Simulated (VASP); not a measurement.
# Pd in VASP: single point with PBE

Aim: the single point of Pd with PBE.

All numbers are computed with VASP 6.6.1; they aren't measurements. Logs are shortened: lines on timing, memory, paths and dates and some standing lists are left out, and cuts for length are marked.

### 1 The cell of the first run

The cell holds a slab with vacuum, 4 atoms: a = 2.790 Å, b = 2.790 Å, c = 22.833 Å, α = 90.00°, β = 90.00°, γ = 120.00°.

### 2 Single point, PBE

The input, POSCAR:

```
Pd
1.0
    2.7896894626      0.0000000000      0.0000000000
   -1.3948447313      2.4159419433      0.0000000000
    0.0000000000      0.0000000000     22.8333000000
Pd
4
Direct
    0.0000000000      0.0000000000      0.3503651307
    0.3333333340      0.6666666660      0.4501217098
    0.6666666670      0.3333333330      0.5498782896
    0.0000000000      0.0000000000      0.6496348693
```

The input, INCAR.step1:

```
ALGO = Normal
DIPOL = 0.5 0.5 0.500
EDIFF = 1E-6
ENCUT = 520
GGA = PE
IDIPOL = 3
ISIF = 2
ISMEAR = -1
LASPH = T
LCHARG = T
LDIPOL = T
LMAXMIX = 4
LREAL = F
LWAVE = F
NBANDS = 28
NELM = 60
PREC = Accurate
SIGMA = 0.08
```

The input, KPOINTS.step1:

```
k-points
0
Gamma
  17 17 1
```

The input, INCAR.step2:

```
ALGO = Normal
DIPOL = 0.5 0.5 0.500
EDIFF = 1E-6
ENCUT = 520
GGA = PE
ICHARG = 11
IDIPOL = 3
ISIF = 2
ISMEAR = -5
LASPH = T
LCHARG = F
LDIPOL = T
LMAXMIX = 4
LORBIT = 11
LREAL = F
LWAVE = F
NBANDS = 28
NEDOS = 1001
NELM = 60
PREC = Accurate
SIGMA = 0.08
```

The input, KPOINTS.step2:

```
k-points
0
Gamma
  26 26 1
```

Potentials or basis: VASP PAW PBE potentials, release 64 (Pd).

Launch:

```console
> cat potpaw_PBE.64/Pd/POTCAR > POTCAR
> cp INCAR.step1 INCAR
> cp KPOINTS.step1 KPOINTS
> mpirun -np 1 vasp_std > vasp.out
> cp INCAR.step2 INCAR
> cp KPOINTS.step2 KPOINTS
> mpirun -np 1 vasp_std > vasp.out
```

OUTCAR:

```text
EDIFF = 1E-6
   ENCUT = 520
   GGA = PE
   ICHARG = 11
   ISIF = 2
   ISMEAR = -5
   LASPH = T
   LORBIT = 11
   LREAL = F
   NELM = 60
   PREC = Accurate

 ion  position               nearest neighbor table
   1  0.000  0.000  0.350-   2 2.79   2 2.79   2 2.79
   2  0.333  0.667  0.450-   1 2.79   1 2.79   1 2.79   3 2.79   3 2.79   3 2.79
   3  0.667  0.333  0.550-   4 2.79   4 2.79   4 2.79   2 2.79   2 2.79   2 2.79
   4  0.000  0.000  0.650-   3 2.79   3 2.79   3 2.79

  LATTYP: Found a hexagonal cell.
 ALAT       =     2.7896894626
 C/A-ratio  =     8.1848895033

  Lattice vectors:

 A1 = (   2.7896894626,   0.0000000000,   0.0000000000)
 A2 = (  -1.3948447313,   2.4159419433,   0.0000000000)
 A3 = (   0.0000000000,   0.0000000000,  22.8333000000)

Analysis of symmetry for initial positions (statically):
=====================================================================
 Subroutine PRICEL returns:
 Original cell was already a primitive cell.

 Routine SETGRP: Setting up the symmetry group for a
 hexagonal supercell.

 Subroutine GETGRP returns: Found 12 space group operations
 (whereof 12 operations were pure point group operations)
 out of a pool of 24 trial point group operations.

The static configuration has the point symmetry D_3d.

Analysis of symmetry for dynamics (positions and initial velocities):
=====================================================================
 Subroutine PRICEL returns:
 Original cell was already a primitive cell.

 Routine SETGRP: Setting up the symmetry group for a
 hexagonal supercell.

 Subroutine GETGRP returns: Found 12 space group operations
 (whereof 12 operations were pure point group operations)
 out of a pool of 24 trial point group operations.

The dynamic configuration has the point symmetry D_3d.

 Subroutine INISYM returns: Found 12 space group operations
 (whereof 12 operations are pure point group operations),
 and found     1 'primitive' translations

----------------------------------------------------------------------------------------

                                     Primitive cell

  volume of cell :     153.8902

  direct lattice vectors                    reciprocal lattice vectors
     2.789689463  0.000000000  0.000000000     0.358462837  0.206958616  0.000000000
    -1.394844731  2.415941943  0.000000000     0.000000000  0.413917231  0.000000000
     0.000000000  0.000000000 22.833300000     0.000000000  0.000000000  0.043795684

  length of vectors
     2.789689463  2.789689463 22.833300000     0.413917231  0.413917231  0.043795684

  position of ions in fractional coordinates (direct lattice)
     0.000000000  0.000000000  0.350365131
     0.333333334  0.666666666  0.450121710
     0.666666667  0.333333333  0.549878290
     0.000000000  0.000000000  0.649634869

  ion indices of the primitive-cell ions
   primitive index   ion index
                 1           1
                 2           2
                 3           3
                 4           4

----------------------------------------------------------------------------------------

 KPOINTS: k-points

Automatic generation of k-mesh.
 Grid dimensions read from file:
 generate k-points for:   26   26    1

 Generating k-lattice:

  Cartesian coordinates                     Fractional coordinates (reciprocal lattice)
     0.013787032  0.007959947  0.000000000     0.038461538  0.000000000  0.000000000
     0.000000000  0.015919894  0.000000000     0.000000000  0.038461538  0.000000000
     0.000000000  0.000000000  0.043795684     0.000000000  0.000000000  1.000000000

  Length of vectors
     0.015919894  0.015919894  0.043795684

  Shift w.r.t. Gamma in fractional coordinates (k-lattice)
     0.000000000  0.000000000  0.000000000

 TETIRR: Found    351 inequivalent tetrahedra from     4056

 Subroutine IBZKPT returns following result:
 ===========================================

 Found     70 irreducible k-points:

 Following reciprocal coordinates:
            Coordinates               Weight
  0.000000  0.000000  0.000000      1.000000
  0.038462 -0.000000  0.000000      6.000000
  0.076923 -0.000000  0.000000      6.000000
  0.115385 -0.000000  0.000000      6.000000
  0.153846 -0.000000  0.000000      6.000000
  0.192308 -0.000000  0.000000      6.000000
[... 16 lines left out ...]
  0.346154  0.038462  0.000000     12.000000
  0.384615  0.038462  0.000000     12.000000
 [... further k-points ...]
   k-points           NKPTS =     70   k-points in BZ     NKDIM =     70   number of bands    NBANDS=     28
   number of dos      NEDOS =   1001   number of ions     NIONS =      4
   total plane-waves  NPLWV = 103680
   dimension x,y,z NGX =    24 NGY =   24 NGZ =  180
   dimension x,y,z NGXF=    48 NGYF=   48 NGZF=  360
   ions per type =               4
   NGX,Y,Z   is equivalent  to a cutoff of  14.30, 14.30, 13.11 a.u.
   NGXF,Y,Z  is equivalent  to a cutoff of  28.60, 28.60, 26.21 a.u.
 SYSTEM =  unknown system
   PREC   = accura    normal or accurate (medium, high low for compatibility)
   ISTART =      0    job   : 0-new  1-cont  2-samecut
   ICHARG =     11    charge: 1-file 2-atom 10-const
   ISPIN  =      1    spin polarized calculation?
   LNONCOLLINEAR =      F non collinear calculations
   LSORBIT =      F    spin-orbit coupling
   LASPH  =      T    aspherical Exc in radial PAW
   ENCUT  =  520.0 eV  38.22 Ry    6.18 a.u.   5.19  5.19 42.45*2*pi/ulx,y,z
   NELM   =     60;   NELMIN=  2; NELMDL=  0     # of ELM steps
   EDIFF  = 0.1E-05   stopping-criterion for ELM
   LREAL  =      F    real-space projection
   EDIFFG = 0.1E-04   stopping-criterion for IOM
   NSW    =      0    number of steps for IOM
   IBRION =     -1    ionic relax: 0-MD 1-quasi-New 2-CG
   NFREE  =      0    steps in history (QN), initial steepest desc. (CG)
   ISIF   =      2    stress and relaxation
   ISYM   =      2    0-nonsym 1-usesym 2-fastsym
   POTIM  = 0.5000    time-step for ionic-motion
   TEBEG  =    0.0;   TEEND  =   0.0 temperature during run
   PSTRESS=    0.0 pullay stress
   NELECT =      40.0000    total number of electrons
   NUPDOWN=      -1.0000    fix difference up-down
   EMIN   =  10.00;   EMAX   =-10.00  energy-range for DOS
   EFERMI =   0.00;   METHOD = LEGACY
   ISMEAR =    -5;   SIGMA  =   0.08  broadening in eV -4-tet -1-fermi 0-gaus
   EFERMI_NEDOS =   21; number of points for ismear=-14 and -15
   IALGO  =     38    algorithm
   IMIX   =      4    mixing-type and parameters
     AMIX     =   0.40;   BMIX     =  1.00
     AMIX_MAG =   1.60;   BMIX_MAG =  1.00
  volume/ion in A,a.u.               =      38.47       259.63
  Fermi-wavevector in a.u.,A,eV,Ry     =   1.044779  1.974346 14.851622  1.091563
  Thomas-Fermi vector in A             =   2.179546
   LORBIT       =     11    0 simple, 1 ext, 2 COOP (PROOUT), +10 PAW based schemes
   GGA     = PE    functional components
   LHFCALC =     F    Hartree Fock is set to
   AEXX    =    0.0000 exact exchange contribution
   IVDW    =     0    specifies the selected vdW correction
   LEPSILON=     F    determine dielectric tensor
   LRPA    =     F    only Hartree local field effects (RPA)
 non-spin polarized calculation
 Fermi weights with tetrahedron method with Bloechl corrections
  energy-cutoff  :      520.00
  volume of cell :      153.89
 maximum number of plane-waves:      4174
 NGX is ok and might be reduce to    24

 number of electron      40.0000005 magnetization

 dipolmoment           0.000000      0.000000     -0.000000 electrons x Angstroem

 Free energy of the ion-electron system (eV)
  ---------------------------------------------------
  ext. energy  EPLUGINS =         0.00000000
  ---------------------------------------------------
  free energy    TOTEN  =       -19.73894561 eV

  energy without entropy =      -19.73894561  energy(sigma->0) =      -19.73894561

 E-fermi :   0.4725     XC(G=0):  -5.8996

 val. band max:        0.4741016644   @ k =   0.2692   0.1923   0.0000
 cond. band min:       0.4763939850   @ k =   0.3077   0.0385   0.0000
 fundamental gap:      0.0022923206
 Fermi energy:         0.4724793922

 k-point     1 :       0.0000    0.0000    0.0000
  band No.  band energies     occupation
      1      -5.8639      2.00000
      2      -4.8238      2.00000
      3      -4.2897      2.00000
      4      -4.1476      2.00000
      5      -2.1599      2.00000
      6      -2.0875      2.00000
[... 20 lines left out ...]
     27       5.7594      0.00000
     28       6.8577      0.00000

 k-point     2 :       0.0385   -0.0000    0.0000
  band No.  band energies     occupation
      1      -5.8183      2.00000
      2      -4.7795      2.00000
      3      -4.2536      2.00000
      4      -4.1063      2.00000
      5      -2.1645      2.00000
      6      -2.1227      2.00000
[... 20 lines left out ...]
     27       5.7953      0.00000
     28       6.8979      0.00000

 k-point     3 :       0.0769   -0.0000    0.0000
  band No.  band energies     occupation
      1      -5.6836      2.00000
      2      -4.6503      2.00000
      3      -4.1488      2.00000
      4      -3.9862      2.00000
      5      -2.2638      2.00000
      6      -2.1885      2.00000
[... 616 lines left out ...]
      3      -3.7625      2.00000
      4      -3.5771      2.00000
      5      -3.3661      2.00000
      6      -2.9510      2.00000
[... 20 lines left out ...]
     27       9.1031      0.00000
     28       9.4260      0.00000

 k-point    24 :       0.3846    0.0385    0.0000
  band No.  band energies     occupation
      1      -4.1480      2.00000
      2      -4.0849      2.00000
      3      -3.8679      2.00000
      4      -3.6529      2.00000
      5      -3.4588      2.00000
      6      -3.0318      2.00000
[... 20 lines left out ...]
     27       8.9556      0.00000
     28       9.7738      0.00000

 [... further k-points ...]

------------------------ aborting loop because EDIFF is reached ----------------------------------------

 vacuum level on the upper side and lower side of the slab       (xc-potential included)        -0.094        -0.094

  FORCE on cell =-STRESS in cart. coord.  units (eV):
  Direction    XX          YY          ZZ          XY          YZ          ZX
  --------------------------------------------------------------------------------------
  -------------------------------------------------------------------------------------
  Total       -1.9210555     -1.9210555     -0.4258958      0.0000000      0.0000000      0.0000000
  in kB      -20.0004352    -20.0004352     -4.4340738      0.0000000      0.0000000      0.0000000
  external PRESSURE =     -14.8116481 kB  Pullay stress =       0.0000000 kB

 VOLUME and BASIS-vectors are now :
 -----------------------------------------------------------------------------
  energy-cutoff  :      520.00
  volume of cell :      153.89
      direct lattice vectors                 reciprocal lattice vectors
     2.789689463  0.000000000  0.000000000     0.358462837  0.206958616  0.000000000
    -1.394844731  2.415941943  0.000000000     0.000000000  0.413917231  0.000000000
     0.000000000  0.000000000 22.833300000     0.000000000  0.000000000  0.043795684

 POSITION                                       TOTAL-FORCE (eV/Angst)
 -----------------------------------------------------------------------------------
      0.00000      0.00000      7.99999         0.000000      0.000000     -0.031587
      0.00000      1.61063     10.27776         0.000000     -0.000000      0.115149
      1.39484      0.80531     12.55554        -0.000000      0.000000     -0.115149
      0.00000      0.00000     14.83331         0.000000     -0.000000      0.031587
 -----------------------------------------------------------------------------------
    total drift:                                0.000002     -0.000001     -0.000013

  FREE ENERGIE OF THE ION-ELECTRON SYSTEM (eV)
  ---------------------------------------------------
  free  energy   TOTEN  =       -19.7389456136 eV

  energy  without entropy=      -19.7389456136  energy(sigma->0) =      -19.73894561

 vacuum level on the upper side and lower side of the slab         5.642         5.642

 total charge

# of ion       s       p       d       tot
------------------------------------------
    1        0.448   0.318   8.491   9.257
    2        0.461   0.434   8.451   9.345
    3        0.461   0.434   8.451   9.345
    4        0.448   0.318   8.491   9.257
--------------------------------------------------
tot          1.817   1.504  33.882  37.203
```

Wall time 7.7 min (1 thread of Intel Xeon 8481C, shared host); peak memory 0.43 GiB.

What came out:

- Valence electrons inside the program's atomic spheres: Pd 9.26, 9.35 (each value once)
